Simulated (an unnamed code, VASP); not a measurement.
## AgCl: VASP beside the unnamed code

Contents of POSCAR:

```
AgCl
1.0
    0.0000000000      2.5512980000      2.8840760000
    2.5512980000      0.0000000000      2.8840760000
    2.5512980000      2.5512980000      0.0000000000
Ag Cl
1 1
Direct
    0.5000000000      0.5000000000      0.5000000000
    0.0000000000      0.0000000000      0.0000000000
```

INCAR.step1

```
PREC = Accurate ; ENCUT = 550
ISMEAR = 0 ; SIGMA = 0.05
LREAL = F ; LASPH = T
NELM = 120 ; NBANDS = 16
GGA = PE ; ALGO = Normal
EDIFF = 1E-5 ; LWAVE = T
LCHARG = F ; GGA_COMPAT = F
```

Contents of INCAR.step2:

```
PREC = Accurate ; ENCUT = 550
EDIFF = 1E-6 ; ISMEAR = 0
SIGMA = 0.05 ; LREAL = F
LASPH = T ; NELM = 120
ALGO = Normal ; ISIF = 2
LWAVE = F ; LCHARG = F
METAGGA = R2SCAN ; LMIXTAU = T
NBANDS = 16 ; ISTART = 1
GGA_COMPAT = F
```

Contents of KPOINTS:

```
regular mesh
0
Gamma
  8 8 8
```

Input for the unnamed code:

```yaml
crystal:
  lattice:
    - [0.0, 2.551298, 2.884076]
    - [2.551298, 0.0, 2.884076]
    - [2.551298, 2.551298, 0.0]
  atoms:
    - { symbol: Ag, position: [0.5, 0.5, 0.5] }
    - { symbol: Cl, position: [0.0, 0.0, 0.0] }
basis:
  ecutwfc: 500
kpoints:
  mp_grid: { grid: [8, 8, 8] }
hamiltonian:
  xc: r2scan
scf:
  occupations: { method: gaussian, width: 0.05 }
output:
  forces: true
  stress: true
  eigenvalues: true
  write_density: true
  write_potential: true
  elf: true
  volumetric_format: npy
```

Change from the starting cell: strain -0.080 along x and y, +0.040 along z, atoms carried along.

Alike in both runs: task single point; functional r2SCAN; k mesh 8 × 8 × 8; occupations gaussian, width 0.05 eV; no spin polarisation.

```csv
,VASP,unnamed code
version,VASP 6.6.1,unnamed code
potentials or method,"VASP PAW PBE potentials, release 64 (Ag, Cl)","scalar-relativistic, plane waves, PAW"
plane-wave cutoff (eV),550,500
valence electrons in the cell,18,26
```

```csv
,VASP,unnamed code,unnamed code less VASP
gap on the k mesh at the Fermi level (eV),1.05,1.11,+0.053
least direct gap on the mesh (eV),3.74,3.76,+0.027
pressure (GPa),11.1,11.1,+0.03
"traceless stress, the component that is largest in VASP (GPa)",-7.04,-7.08,-0.034
```

VASP's potentials were made for PBE, not for r2SCAN. VASP's potentials hold 18 valence electrons a cell and the unnamed code's 26, so a difference there can come from the potentials and not from the codes.

Run times:

- unnamed code: 7.3 s of wall time on 1 thread of an Arm Neoverse V1, started by `dft run input.yaml --threads 1 --pin off --max-ram 2560MiB --backend cpu --events-out ev --progress --plain --runs-dir out`.

Each run was timed once on a shared host, so it is rough. A time includes anything else that the run computed. The unnamed code was a development build.
